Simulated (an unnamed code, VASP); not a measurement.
One calculation of ZnPb6F, two programs

File INCAR:

```
PREC     = Accurate       # precision mode
ENCUT    = 600            # plane-wave cutoff, eV
EDIFF    = 1E-6           # SCF threshold, eV
ISMEAR   = 0              # smearing method
SIGMA    = 0.1            # smearing width, eV
LREAL    = False          # projectors in reciprocal space
LASPH    = True           # aspherical terms in the spheres
NELM     = 100            # most SCF steps
ALGO     = Normal         # electronic algorithm
ISIF     = 3              # what is computed and relaxed
LWAVE    = False          # write WAVECAR
LCHARG   = False          # write CHGCAR
GGA      = PE             # functional
IBRION   = 2              # ionic algorithm
NSW      = 90             # ionic steps
EDIFFG   = -0.04          # ionic threshold
```

The input KPOINTS:

```
regular mesh
0
Gamma
  4 4 4
```

File POSCAR:

```
ZnPb6F
1.0
    0.0000000000      4.9236785900      4.9236785900
    4.9236785900      0.0000000000      4.9236785900
    4.9236785900      4.9236785900      0.0000000000
Zn Pb F
1 6 1
Direct
    0.0000000000      0.0000000000      0.0000000000
    0.7178528400      0.2821471600      0.2821471600
    0.2821471600      0.7178528400      0.7178528400
    0.2821471600      0.7178528400      0.2821471600
    0.7178528400      0.2821471600      0.7178528400
    0.2821471600      0.2821471600      0.7178528400
    0.7178528400      0.7178528400      0.2821471600
    0.5000000000      0.5000000000      0.5000000000
```

Input for the unnamed code:

```yaml
crystal:
  lattice:
    - [0.0, 4.92367859, 4.92367859]
    - [4.92367859, 0.0, 4.92367859]
    - [4.92367859, 4.92367859, 0.0]
  atoms:
    - { symbol: Zn, position: [0.0, 0.0, 0.0] }
    - { symbol: Pb, position: [0.71785284, 0.28214716, 0.28214716] }
    - { symbol: Pb, position: [0.28214716, 0.71785284, 0.71785284] }
    - { symbol: Pb, position: [0.28214716, 0.71785284, 0.28214716] }
    - { symbol: Pb, position: [0.71785284, 0.28214716, 0.71785284] }
    - { symbol: Pb, position: [0.28214716, 0.28214716, 0.71785284] }
    - { symbol: Pb, position: [0.71785284, 0.71785284, 0.28214716] }
    - { symbol: F, position: [0.5, 0.5, 0.5] }
basis:
  ecutwfc: 420
kpoints:
  mp_grid: { grid: [4, 4, 4] }
hamiltonian:
  xc: pbe
scf:
  occupations: { method: gaussian, width: 0.1 }
  lower_state_search: "off"
output:
  forces: true
  stress: true
  eigenvalues: true
relax:
  adjacent_minimum: "off"
  f_tol: 0.04
  max_steps: 70
  cell: { stress_tol: 0.4 }
```

Alike in both runs: task relaxation of cell and atoms; functional PBE; k mesh 4 × 4 × 4; occupations gaussian, width 0.1 eV; no spin polarisation.

|  | VASP | unnamed code |
| --- | --- | --- |
| version | VASP 6.6.1 | unnamed code |
| potentials or method | VASP PAW PBE potentials, release 64 (Zn, Pb_d, F), cutoff 600 eV | scalar-relativistic, plane waves, PAW |
| valence electrons in the cell | 103 | 103 |

VASP gave:

| Property | Result |
| --- | --- |
| gap on the k mesh at the Fermi level, each at its own relaxed structure (eV) | none |
| relaxed volume (Å³/atom) | 38.51 |
| relaxed cell length with the largest relative difference (Å) | 7.581 |

Q: Which values does the unnamed code return?

A: gap on the k mesh at the Fermi level, each at its own relaxed structure (eV): none; relaxed volume (Å³/atom): 38.82; relaxed cell length with the largest relative difference (Å): 7.601.

A gap of «none» marks a metal or a gap that the smearing closes.

Neither program's run includes spin-orbit coupling. Noted on VASP's run: the volume moved by over 15 %.

Time and hardware:

- unnamed code: 65 s of wall time on 1 thread of an Intel Xeon Platinum 8375C (Ice Lake), started by `dft run input.yaml --threads 1 --pin off --max-ram 2560MiB --backend cpu --events-out ev --progress --plain --runs-dir out`.

Each time is that of a single run on a shared host, so it is rough. The unnamed code's time covers its whole relaxation, of 8 steps. The unnamed code was a development build.
